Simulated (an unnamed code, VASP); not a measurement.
## One calculation of BaTiO3, two programs

```xyz
15
Lattice="2.8631 -1.6530 -2.3563 0.0000 3.3060 -2.3563 8.8755 4.7937 6.8333" Properties=species:S:1:pos:R:3 pbc="T T T"
Ba    9.3093    5.3747    0.6276
Ba    3.5831    2.0687   -4.0850
Ba    6.4462    3.7217   -1.7287
Ti    9.3093    5.3747    4.2627
Ti    3.5831    2.0687   -0.4499
Ti    6.4462    3.7217    1.9064
O     9.3093    3.7568    5.1981
O     3.5831    0.4508    0.4855
O     6.4462    2.1038    2.8418
O     7.9082    6.1836    5.1981
O     2.1820    2.8777    0.4855
O     5.0451    4.5307    2.8418
O     2.1212    1.2247   -1.8708
O     4.9843    2.8777    0.4855
O     7.8473    4.5307    2.8418
```

Alike in both runs: task single point; functional PBE; k mesh 6 × 6 × 2; occupations gaussian, width 0.05 eV; no spin polarisation.

|  | VASP | unnamed code |
| --- | --- | --- |
| version | VASP 6.6.1 | unnamed code |
| potentials or method | VASP PAW PBE potentials, release 64 (Ba_sv, Ti_sv, O) | scalar-relativistic, plane waves, PAW |
| plane-wave cutoff (eV) | 520 | 420 |
| valence electrons in the cell | 120 | 120 |

```csv
,VASP,unnamed code,unnamed code less VASP
gap on the k mesh at the Fermi level (eV),2.31,2.35,+0.039
least direct gap on the mesh (eV),2.73,2.73,-0.001
pressure (GPa),1.4,-0.1,-1.59
"traceless stress, the component that is largest in VASP (GPa)",-4.03,-3.98,+0.057
rms of the force components (eV/Å),0.368,0.362,-0.0061
```

Atom by atom the forces differ by 0.038 eV/Å (rms over components).

Neither program's run includes spin-orbit coupling.

Time and hardware:

- unnamed code: 29 s of wall time on 2 threads of an Arm Neoverse V1, started by `dft run input.yaml --threads 2 --pin off --max-ram 5120MiB --backend cpu --events-out ev --progress --plain --runs-dir out`.

Each time is that of a single run on a host shared with other jobs, which can slow it. A run may also have computed things that aren't shown. The unnamed code was a development build.
